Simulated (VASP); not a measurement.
Write the native input for VASP 6.6.1 that does the following.

* Task: relaxation of cell and atoms
* Functional: PBE
* Dispersion: D3(BJ)
* Potentials or basis: VASP PAW PBE potentials, release 64 (Au)
* Cutoff: 650 eV
* k mesh: 15 × 15 × 15
* Occupations: methfessel-paxton of order 2, width 0.05 eV
* Spin: no spin polarisation
* Tolerance level: standard
* Purpose: cell
* Passes: 3
* Further INCAR settings: ALGO = Normal; EDIFF = 1e-07

Au:

```
CELL_PARAMETERS angstrom
0.00000 2.07491 2.07491
2.07491 0.00000 2.07491
2.07491 2.07491 0.00000
ATOMIC_POSITIONS crystal
Au 0.00000 0.00000 0.00000
```

The input as run:

POSCAR

```
Au
1.0
    0.0000000000      2.0749120936      2.0749120936
    2.0749120936      0.0000000000      2.0749120936
    2.0749120936      2.0749120936      0.0000000000
Au
1
Direct
    0.0000000000      0.0000000000      0.0000000000
```

INCAR.step1

```
ALGO = Normal ; EDIFF = 1E-7
EDIFFG = -0.002 ; ENCUT = 650
GGA = PE ; GGA_COMPAT = False
IBRION = 2 ; ISIF = 3
ISMEAR = 2 ; IVDW = 12
LASPH = True ; LCHARG = False
LREAL = False ; LWAVE = False
NELM = 120 ; NELMIN = 4
NSW = 80 ; POTIM = 0.5
PREC = Accurate ; SIGMA = 0.05
```

INCAR.step4

```
ALGO = Normal ; EDIFF = 1E-7
ENCUT = 650 ; GGA = PE
GGA_COMPAT = False ; ISIF = 2
ISMEAR = 2 ; IVDW = 12
LASPH = True ; LCHARG = False
LREAL = False ; LWAVE = False
NELM = 120 ; PREC = Accurate
SIGMA = 0.05
```

KPOINTS

```
Automatic mesh
0
Gamma
  15 15 15
  0 0 0
```

Potentials or basis: VASP PAW PBE potentials, release 64 (Au).

Launch:

```bash
$ cat potpaw_PBE.64/Au/POTCAR > POTCAR
$ cp INCAR.step1 INCAR
$ cp POSCAR.step1 POSCAR
$ mpirun -np 1 vasp_std > vasp.out
$ cp CONTCAR POSCAR
$ mpirun -np 1 vasp_std > vasp.out
$ cp CONTCAR POSCAR
$ mpirun -np 1 vasp_std > vasp.out
$ cp CONTCAR POSCAR
$ cp INCAR.step4 INCAR
$ mpirun -np 1 vasp_std > vasp.out
```

Results of the run:

```
Relaxed volume                        : 17.24 Å³/atom
Relaxed cell                          : a = 2.899 Å, b = 2.899 Å, c = 2.899 Å, α = 60.00°, β = 60.00°, γ = 60.00°
Space group after relaxing (to 0.1 Å) : Fm-3m (No. 225)
Energy gained by relaxing             : 10.8 meV/atom
Ionic steps                           : 8
Pressure after relaxing               : 0.0 GPa
Band gap on the k mesh                : zero (an odd number of electrons rules out a gap without spin polarisation)
Dispersion energy per atom            : -0.658 eV
```

Caveat: spin-orbit coupling is left out, which moves the levels of the heavy elements.

It took 4.7 min on 1 thread of AMD EPYC 7571 (shared host), peak memory 0.15 GiB.
